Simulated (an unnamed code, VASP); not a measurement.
## Two plane-wave programs on HfSiO4

```
Hf Si O
1.0
    -3.32326    3.32326    3.00737
     3.32326   -3.32326    3.00737
     3.32326    3.32326   -3.00737
Hf Si O
2 2 8
Direct
  0.00000 0.00000 0.00000
  0.75000 0.25000 0.50000
  0.25000 0.75000 0.50000
  0.50000 0.50000 0.00000
  0.13473 0.31891 0.81582
  0.06891 0.75309 0.68418
  0.06891 0.38473 0.31582
  0.50309 0.31891 0.18418
  0.68109 0.49691 0.81582
  0.61527 0.93109 0.68418
  0.24691 0.93109 0.31582
  0.68109 0.86527 0.18418
```

Alike in both runs: task single point; functional r2SCAN; k mesh 6 × 6 × 6; occupations fermi-dirac, width 0.01 eV; no spin polarisation.

```csv
,VASP,unnamed code
version,VASP 6.6.1,unnamed code
potentials or method,"VASP PAW PBE potentials, release 64 (Hf_pv, Si, O)",plane-wave PAW DFT
plane-wave cutoff (eV),660,500
valence electrons in the cell,76,108
```

The unnamed code gave:

```
gap on the k mesh at the Fermi level (eV) : 5.89
```

Problem. What did VASP give for the same quantities?

Solution. gap on the k mesh at the Fermi level (eV): 5.83.

VASP's potentials were made for PBE, not for r2SCAN. With one functional, cell and mesh, what is left measures potentials, basis and numerics. VASP's potentials hold 76 valence electrons a cell and the unnamed code's 108, so a difference there can come from the potentials and not from the codes.

Neither program's run includes spin-orbit coupling.

Time and hardware:

- unnamed code: 22 s of wall time on 4 threads of an AMD EPYC 7R13 (Zen 3), started by `dft run input.yaml --threads 4 --pin off --max-ram 38625MiB --backend cpu --events-out ev --progress --plain --runs-dir out`.

Each run was timed once on a shared host, so it is rough. A time includes anything else that the run computed. The unnamed code was a development build.
